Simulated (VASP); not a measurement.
Here is a VASP 6.6.1 calculation.

INCAR

```
SYSTEM = KPd2Se2I
ALGO = Normal ; EDIFF = 1E-6
ENCUT = 500 ; GGA = PE
GGA_COMPAT = .False. ; ISIF = 2
ISMEAR = 0 ; LASPH = .True.
LCHARG = .True. ; LELF = .True.
LREAL = .False. ; LVHAR = .True.
LWAVE = .False. ; NBANDS = 33
NELM = 120 ; PREC = Accurate
SIGMA = 0.15
```

File KPOINTS:

```
k-points
0
Gamma
  3 3 1
  0 0 0
```

POSCAR

```
KPd2Se2I
1.0
    4.1902160295      0.0000000028      0.0000000000
   -2.0951080172      3.6288335275      0.0000000000
    0.0000000000      0.0000000000     10.4383826191
K Pd Se I
1 2 2 1
Direct
    0.0000000000      0.0000000000      0.0356737408
    0.3333333333      0.6666666667      0.3262676246
    0.0000000000      0.0000000000      0.4725673223
    0.6666666667      0.3333333333      0.2799214055
    0.3333333333      0.6666666667      0.5675212829
    0.6666666667      0.3333333333      0.8180475939
```

Potentials or basis: VASP PAW PBE potentials, release 64 (K_sv, Pd, Se, I).

Launch:

```sh
$ cat potpaw_PBE.64/K_sv/POTCAR potpaw_PBE.64/Pd/POTCAR potpaw_PBE.64/Se/POTCAR potpaw_PBE.64/I/POTCAR > POTCAR
$ mpirun -np 1 vasp_std > vasp.out
```

Question: What does it give for the pressure?

Answer: 0.1 GPa.

Question: What does it give for the largest force?

Answer: 0.069 eV/Å.

Forces on the atoms (eV/Å):
```
K    0.000  0.000  0.032
Pd   0.000  0.000  0.024
Pd   0.000  0.000 -0.069
Se   0.000  0.000 -0.047
Se   0.000  0.000  0.045
I    0.000  0.000  0.015
```

Caveat: the k points lie up to 0.60 Å⁻¹ apart, too coarse for converged energies and pressures of a metal.

Cost: the PBE single point behind this (6 atoms in its input) took 21 s (wall time) on one MPI rank of Intel Xeon 8481C. The host was shared, so the time is rough.
